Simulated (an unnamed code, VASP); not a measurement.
**One calculation of MgScF3, two programs**

The input POSCAR:

```
MgScF3
1.0
    3.6837100000      0.0000000000      0.0000000000
    0.0000000000      3.6837100000      0.0000000000
    0.0000000000      0.0000000000      3.6837100000
Sc Mg F
1 1 3
Direct
    0.5000000000      0.5000000000      0.5000000000
    0.0000000000      0.0000000000      0.0000000000
    0.5000000000      0.0000000000      0.0000000000
    0.0000000000      0.5000000000      0.0000000000
    0.0000000000      0.0000000000      0.5000000000
```

INCAR.step1

```
SYSTEM = MgScF3
  PREC = Accurate
  ENCUT = 600
  ISMEAR = -5
  SIGMA = 0.1
  LREAL = .False.
  LASPH = .True.
  NELM = 150
  LMAXMIX = 4
  LDAU = .True.
  LDAUTYPE = 2
  LDAUL = 2 -1 -1
  LDAUU = 1 0 0
  LDAUJ = 0 0 0
  GGA = PE
  ALGO = Normal
  EDIFF = 1E-4
  LWAVE = .True.
  LCHARG = .False.
```

Contents of INCAR.step2:

```
SYSTEM = MgScF3
  PREC = Accurate
  ENCUT = 600
  EDIFF = 1E-6
  ISMEAR = -5
  SIGMA = 0.1
  LREAL = .False.
  LASPH = .True.
  NELM = 150
  ALGO = Normal
  ISIF = 3
  LWAVE = .False.
  LCHARG = .False.
  LMAXMIX = 4
  LDAU = .True.
  LDAUTYPE = 2
  LDAUL = 2 -1 -1
  LDAUU = 1 0 0
  LDAUJ = 0 0 0
  LDAUPRINT = 1
  METAGGA = R2SCAN
  LMIXTAU = .True.
  IBRION = 2
  NSW = 60
  EDIFFG = -0.01
  ISTART = 1
```

KPOINTS

```
regular mesh
0
Gamma
  5 5 5
  0 0 0
```

Input for the unnamed code:

```yaml
crystal:
  lattice:
    - [3.68371, 0.0, 0.0]
    - [0.0, 3.68371, 0.0]
    - [0.0, 0.0, 3.68371]
  atoms:
    - { symbol: Sc, position: [0.5, 0.5, 0.5] }
    - { symbol: Mg, position: [0.0, 0.0, 0.0] }
    - { symbol: F, position: [0.5, 0.0, 0.0] }
    - { symbol: F, position: [0.0, 0.5, 0.0] }
    - { symbol: F, position: [0.0, 0.0, 0.5] }
  symmetry: { tolerance: 0.0003 }
kpoints:
  mp_grid: { grid: [5, 5, 5], shift: [0, 0, 0] }
magnetization:
  spin_polarized: false
scf:
  occupations: { method: tetrahedron }
hamiltonian:
  pseudopotentials: { kind: paw }
  xc: r2scan
  hubbard: { sites: [{ species: Sc, l: d, u_eff: 1.0 }], double_counting: fll }
basis:
  ecutwfc: 500
output:
  forces: true
  stress: true
  eigenvalues: true
relax:
  max_steps: 40
  cell: {}
```

Alike in both runs: task relaxation of cell and atoms; functional r2SCAN; k mesh 5 × 5 × 5; occupations tetrahedron; no spin polarisation; Hubbard terms Sc d U = 1.0 eV.

|  | VASP | unnamed code |
| --- | --- | --- |
| version | VASP 6.6.1 | unnamed code |
| potentials or method | VASP PAW PBE potentials, release 64 (Sc_sv, Mg, F), cutoff 600 eV | PAW plane waves |
| valence electrons in the cell | 34 | 42 |

|  | VASP | unnamed code | unnamed code less VASP |
| --- | --- | --- | --- |
| gap on the k mesh at the Fermi level, each at its own relaxed structure (eV) | none | none | - |
| relaxed volume (Å³/atom) | 12.56 | 12.70 | +0.140 |
| relaxed cell length with the largest relative difference (Å) | 3.975 | 3.990 | +0.0148 |

VASP's potentials were made for PBE, not for r2SCAN. The programs project onto different local orbitals, so the same U acts differently, and such runs can settle in different states. A gap of «none» marks a metal or a gap that the smearing closes. VASP's potentials hold 34 valence electrons a cell and the unnamed code's 42, so a difference there can come from the potentials and not from the codes. The unnamed code's warnings: band table not solved further, filled band counts differ across k points, forces under tetrahedra, tetrahedron derivatives may miss energy slope.

Noted on VASP's run: the volume moved by over 15 %.

How long it took:

|  | unnamed code | VASP |
| --- | --- | --- |
| wall time | 30 s | not given |
| run on | 1 thread | 1 core |
| processor | Intel Xeon Platinum 8375C (Ice Lake) | Intel Xeon Platinum 8259CL (Skylake/Cascade Lake) |
| launch command | `dft run input.yaml --threads 1 --pin off --max-ram 2560MiB --backend cpu --events-out ev --progress --plain --runs-dir out` | `mpirun -np 1 vasp_std > vasp.out` |

Each time is that of a single run on a shared host, so it is rough. The unnamed code's time covers its whole relaxation, of 8 steps. The unnamed code was a development build.
